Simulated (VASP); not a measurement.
# Sb (R-3m) in VASP: single point with PBE

Aim: the single point of Sb with PBE.

All numbers are computed with VASP 6.6.1; they aren't measurements. Logs are shortened: lines on timing, memory, paths and dates and some standing lists are left out, and cuts for length are marked.

**1. The cell of the first run**

Symmetry: R-3m, No. 166, trigonal system. The conventional cell has a = 4.308 Å, b = 4.308 Å, c = 11.274 Å, α = 90.00°, β = 90.00°, γ = 120.00°. Within 3.8 Å of Sb (site symmetry 3m) lie 6 Sb at 2.91 to 3.35 Å.

**2. Single point, PBE**

INCAR reads:

```
PREC = Accurate
ENCUT = 500
EDIFF = 1E-6
ISMEAR = 0
SIGMA = 0.15
LREAL = F
LASPH = T
NELM = 120
ALGO = Normal
ISIF = 2
LWAVE = F
LCHARG = F
GGA = PE
NBANDS = 12
GGA_COMPAT = F
```

KPOINTS reads:

```
Automatic mesh
0
Gamma
  8 8 8
```

POSCAR reads:

```
Sb
1.0
    2.1542000000      1.2437280000      3.7580000000
   -2.1542000000      1.2437280000      3.7580000000
    0.0000000000     -2.4874560000      3.7580000000
Sb
2
Direct
    0.2334900000      0.2334900000      0.2334900000
    0.7665100000      0.7665100000      0.7665100000
```

Potentials or basis: VASP PAW PBE potentials, release 64 (Sb).

Launch:

```sh
> cat potpaw_PBE.64/Sb/POTCAR > POTCAR
> mpirun -np 1 vasp_std > vasp.out
```

OUTCAR:

```text
PREC = Accurate
   ENCUT = 500
   EDIFF = 1E-6
   ISMEAR = 0
   LREAL = F
   LASPH = T
   NELM = 120
   ISIF = 2
   GGA = PE

 ion  position               nearest neighbor table
   1  0.233  0.233  0.233-   2 2.91   2 2.91   2 2.91   2 3.35   2 3.35   2 3.35
   2  0.767  0.767  0.767-   1 2.91   1 2.91   1 2.91   1 3.35   1 3.35   1 3.35

  LATTYP: Found a trigonal (rhomboedric) cell.
 ALAT       =     4.5066618442
 COS(alpha) =     0.5430253418

  Lattice vectors:

 A1 = (   2.1542000000,   1.2437280000,   3.7580000000)
 A2 = (  -2.1542000000,   1.2437280000,   3.7580000000)
 A3 = (   0.0000000000,  -2.4874560000,   3.7580000000)

Analysis of symmetry for initial positions (statically):
=====================================================================
 Subroutine PRICEL returns:
 Original cell was already a primitive cell.

 Routine SETGRP: Setting up the symmetry group for a
 trigonal (rhombohedral) supercell.

 Subroutine GETGRP returns: Found 12 space group operations
 (whereof 12 operations were pure point group operations)
 out of a pool of 12 trial point group operations.

The static configuration has the point symmetry D_3d.

Analysis of symmetry for dynamics (positions and initial velocities):
=====================================================================
 Subroutine PRICEL returns:
 Original cell was already a primitive cell.

 Routine SETGRP: Setting up the symmetry group for a
 trigonal (rhombohedral) supercell.

 Subroutine GETGRP returns: Found 12 space group operations
 (whereof 12 operations were pure point group operations)
 out of a pool of 12 trial point group operations.

The dynamic configuration has the point symmetry D_3d.

 Subroutine INISYM returns: Found 12 space group operations
 (whereof 12 operations are pure point group operations),
 and found     1 'primitive' translations

----------------------------------------------------------------------------------------

                                     Primitive cell

  volume of cell :      60.4115

  direct lattice vectors                    reciprocal lattice vectors
     2.154200000  1.243728000  3.758000000     0.232104726  0.134005720  0.088699663
    -2.154200000  1.243728000  3.758000000    -0.232104726  0.134005720  0.088699663
     0.000000000 -2.487456000  3.758000000     0.000000000 -0.268011441  0.088699663

  length of vectors
     4.506661844  4.506661844  4.506661886     0.282307929  0.282307929  0.282307922

  position of ions in fractional coordinates (direct lattice)
     0.233490000  0.233490000  0.233490000
     0.766510000  0.766510000  0.766510000

  ion indices of the primitive-cell ions
   primitive index   ion index
                 1           1
                 2           2

----------------------------------------------------------------------------------------

 KPOINTS: Automatic mesh

Automatic generation of k-mesh.
 Grid dimensions read from file:
 generate k-points for:    8    8    8

 Generating k-lattice:

  Cartesian coordinates                     Fractional coordinates (reciprocal lattice)
     0.029013091  0.016750715  0.011087458     0.125000000 -0.000000000  0.000000000
    -0.029013091  0.016750715  0.011087458    -0.000000000  0.125000000  0.000000000
     0.000000000 -0.033501430  0.011087458     0.000000000  0.000000000  0.125000000

  Length of vectors
     0.035288491  0.035288491  0.035288490

  Shift w.r.t. Gamma in fractional coordinates (k-lattice)
     0.000000000  0.000000000  0.000000000

 Subroutine IBZKPT returns following result:
 ===========================================

 Found     65 irreducible k-points:

 Following reciprocal coordinates:
            Coordinates               Weight
  0.000000  0.000000  0.000000      1.000000
  0.125000  0.000000  0.000000      6.000000
  0.250000  0.000000  0.000000      6.000000
  0.375000  0.000000 -0.000000      6.000000
  0.500000  0.000000  0.000000      3.000000
  0.125000  0.125000  0.000000      6.000000
[... 16 lines left out ...]
  0.250000  0.125000  0.125000      6.000000
  0.375000  0.125000  0.125000      6.000000
 [... further k-points ...]
   k-points           NKPTS =     65   k-points in BZ     NKDIM =     65   number of bands    NBANDS=     12
   number of dos      NEDOS =    301   number of ions     NIONS =      2
   total plane-waves  NPLWV =  46656
   dimension x,y,z NGX =    36 NGY =   36 NGZ =   36
   dimension x,y,z NGXF=    72 NGYF=   72 NGZF=   72
   ions per type =               2
   NGX,Y,Z   is equivalent  to a cutoff of  13.28, 13.28, 13.28 a.u.
   NGXF,Y,Z  is equivalent  to a cutoff of  26.56, 26.56, 26.56 a.u.
 SYSTEM =  unknown system
   PREC   = accura    normal or accurate (medium, high low for compatibility)
   ISTART =      0    job   : 0-new  1-cont  2-samecut
   ICHARG =      2    charge: 1-file 2-atom 10-const
   ISPIN  =      1    spin polarized calculation?
   LNONCOLLINEAR =      F non collinear calculations
   LSORBIT =      F    spin-orbit coupling
   LASPH  =      T    aspherical Exc in radial PAW
   ENCUT  =  500.0 eV  36.75 Ry    6.06 a.u.   8.22  8.22  8.22*2*pi/ulx,y,z
   NELM   =    120;   NELMIN=  2; NELMDL= -5     # of ELM steps
   EDIFF  = 0.1E-05   stopping-criterion for ELM
   LREAL  =      F    real-space projection
   EDIFFG = 0.1E-04   stopping-criterion for IOM
   NSW    =      0    number of steps for IOM
   IBRION =     -1    ionic relax: 0-MD 1-quasi-New 2-CG
   NFREE  =      0    steps in history (QN), initial steepest desc. (CG)
   ISIF   =      2    stress and relaxation
   ISYM   =      2    0-nonsym 1-usesym 2-fastsym
   POTIM  = 0.5000    time-step for ionic-motion
   TEBEG  =    0.0;   TEEND  =   0.0 temperature during run
   PSTRESS=    0.0 pullay stress
   NELECT =      10.0000    total number of electrons
   NUPDOWN=      -1.0000    fix difference up-down
   EMIN   =  10.00;   EMAX   =-10.00  energy-range for DOS
   EFERMI =   0.00;   METHOD = LEGACY
   ISMEAR =     0;   SIGMA  =   0.15  broadening in eV -4-tet -1-fermi 0-gaus
   EFERMI_NEDOS =   21; number of points for ismear=-14 and -15
   IALGO  =     38    algorithm
   IMIX   =      4    mixing-type and parameters
     AMIX     =   0.40;   BMIX     =  1.00
     AMIX_MAG =   1.60;   BMIX_MAG =  1.00
  volume/ion in A,a.u.               =      30.21       203.84
  Fermi-wavevector in a.u.,A,eV,Ry     =   0.898880  1.698637 10.993305  0.807985
  Thomas-Fermi vector in A             =   2.021644
   LORBIT       =      0    0 simple, 1 ext, 2 COOP (PROOUT), +10 PAW based schemes
   GGA     = PE    functional components
   LHFCALC =     F    Hartree Fock is set to
   AEXX    =    0.0000 exact exchange contribution
   IVDW    =     0    specifies the selected vdW correction
   LEPSILON=     F    determine dielectric tensor
   LRPA    =     F    only Hartree local field effects (RPA)
 non-spin polarized calculation
 Gauss-broadening in eV      SIGMA  =   0.15
  energy-cutoff  :      500.00
  volume of cell :       60.41
 maximum number of plane-waves:      1552
 NGX is ok and might be reduce to    36

 number of electron      10.0000000 magnetization

 Free energy of the ion-electron system (eV)
  ---------------------------------------------------
  ext. energy  EPLUGINS =         0.00000000
  ---------------------------------------------------
  free energy    TOTEN  =        -8.25832625 eV

  energy without entropy =       -8.25468875  energy(sigma->0) =       -8.25650750

 E-fermi :   7.3688     XC(G=0):  -9.5308

 val. band max:        7.3396925835   @ k =   0.3750   0.2500   0.2500
 cond. band min:       7.3771933182   @ k =   0.3750   0.1250   0.1250
 fundamental gap:      0.0375007348
 Fermi energy:         7.3688166218

 k-point     1 :       0.0000    0.0000    0.0000
  band No.  band energies     occupation
      1      -5.4395      2.00000
      2       2.4911      2.00000
      3       5.2204      2.00000
      4       5.4831      2.00000
      5       5.4831      2.00000
      6       9.3455      0.00000
      7       9.9798      0.00000
      8       9.9798      0.00000
      9      12.3697      0.00000
     10      12.3697      0.00000
     11      12.5319      0.00000
     12      13.8740      0.00000

 k-point     2 :       0.1250    0.0000    0.0000
  band No.  band energies     occupation
      1      -5.2671      2.00000
      2       1.7592      2.00000
      3       5.2597      2.00000
      4       5.4420      2.00000
      5       5.7597      2.00000
      6       9.2419      0.00000
      7       9.5454      0.00000
      8       9.5845      0.00000
      9      11.8396      0.00000
     10      12.2853      0.00000
     11      12.4590      0.00000
     12      14.9614      0.00000

 k-point     3 :       0.2500    0.0000    0.0000
  band No.  band energies     occupation
      1      -4.7548      2.00000
      2       0.2939      2.00000
      3       5.2780      2.00000
      4       5.3695      2.00000
      5       6.2100      2.00000
      6       8.5400      0.00000
      7       8.6646      0.00000
      8       8.7510      0.00000
      9      12.1972      0.00000
     10      12.7838      0.00000
     11      13.2932      0.00000
     12      17.0558      0.00000
[... 286 lines left out ...]
 k-point    23 :       0.2500    0.1250    0.1250
  band No.  band energies     occupation
      1      -5.0357      2.00000
      2       0.9453      2.00000
      3       4.5056      2.00000
      4       5.8251      2.00000
      5       6.7333      2.00000
      6       8.4454      0.00000
      7       8.5079      0.00000
      8      10.2471      0.00000
      9      12.0473      0.00000
     10      12.5179      0.00000
     11      13.3369      0.00000
     12      14.7299      0.00000

 k-point    24 :       0.3750    0.1250    0.1250
  band No.  band energies     occupation
      1      -4.4415      2.00000
      2      -0.2522      2.00000
      3       3.9127      2.00000
      4       5.7453      2.00000
      5       7.3772      0.93705
      6       7.4755      0.31440
      7       7.9588      0.00000
      8      10.3280      0.00000
      9      12.2787      0.00000
     10      13.2341      0.00000
     11      14.4678      0.00000
     12      16.2175      0.00000

 [... further k-points ...]
[... 5 lines left out ...]
  --------------------------------------------------------------------------------------
  -------------------------------------------------------------------------------------
  Total        1.1171623      1.1171624      0.8980402     -0.0000000     -0.0000000     -0.0000000
  in kB       29.6283453     29.6283477     23.8169911     -0.0000000     -0.0000000     -0.0000000
  external PRESSURE =      27.6912280 kB  Pullay stress =       0.0000000 kB

 VOLUME and BASIS-vectors are now :
 -----------------------------------------------------------------------------
  energy-cutoff  :      500.00
  volume of cell :       60.41
      direct lattice vectors                 reciprocal lattice vectors
     2.154200000  1.243728000  3.758000000     0.232104726  0.134005720  0.088699663
    -2.154200000  1.243728000  3.758000000    -0.232104726  0.134005720  0.088699663
     0.000000000 -2.487456000  3.758000000     0.000000000 -0.268011441  0.088699663

 POSITION                                       TOTAL-FORCE (eV/Angst)
 -----------------------------------------------------------------------------------
      0.00000      0.00000      2.63237         0.000000      0.000000      0.204435
      0.00000      0.00000      8.64163         0.000000      0.000000     -0.204435
 -----------------------------------------------------------------------------------
    total drift:                                0.000000     -0.000000     -0.000000

  FREE ENERGIE OF THE ION-ELECTRON SYSTEM (eV)
  ---------------------------------------------------
  free  energy   TOTEN  =        -8.2583262481 eV

  energy  without entropy=       -8.2546887520  energy(sigma->0) =       -8.25650750
```

It took 34 s on 1 thread of Intel Xeon (Emerald Rapids), shared host; peak memory 0.22 GiB.

What came out:

```yaml
Free_energy: -8.2583 eV
Pressure: 2.8 GPa
Largest_force: 0.204 eV/Å
Band_gap_on_the_k_mesh: zero (bands 5 and 6 overlap by 0.30 eV)
```

Forces in eV/Å, atoms in the order of the input:
```
Sb   0.000  0.000  0.204
Sb   0.000  0.000 -0.204
```

Stress tensor (GPa, compression positive):
```
2.96 0.00 0.00
0.00 2.96 0.00
0.00 0.00 2.38
```

Levels at points of the mesh, in eV from the Fermi level:
| k point | band 2 | band 3 | band 4 | band 5 | band 6 | band 7 | band 8 | band 9 |
| --- | --- | --- | --- | --- | --- | --- | --- | --- |
| (0.00, 0.00, 0.00) | -4.88 | -2.15 | -1.89 | -1.89 | 1.98 | 2.61 | 2.61 | 5.00 |
| (0.50, 0.00, 0.00) | -9.72 | -2.03 | -1.91 | -0.37 | -0.29 | 0.11 | 0.42 | 7.48 |
| (0.50, 0.50, 0.00) | -8.09 | -5.51 | -3.84 | -3.75 | 1.44 | 4.86 | 5.44 | 6.86 |
| (0.50, 0.50, 0.50) | -9.05 | -1.41 | -1.41 | -0.57 | 0.05 | 0.05 | 1.06 | 6.91 |

Caveat: spin-orbit coupling is left out, which moves the levels of the heavy elements.

The gap in the log of VASP goes by the Fermi energy; the results here count the filled bands.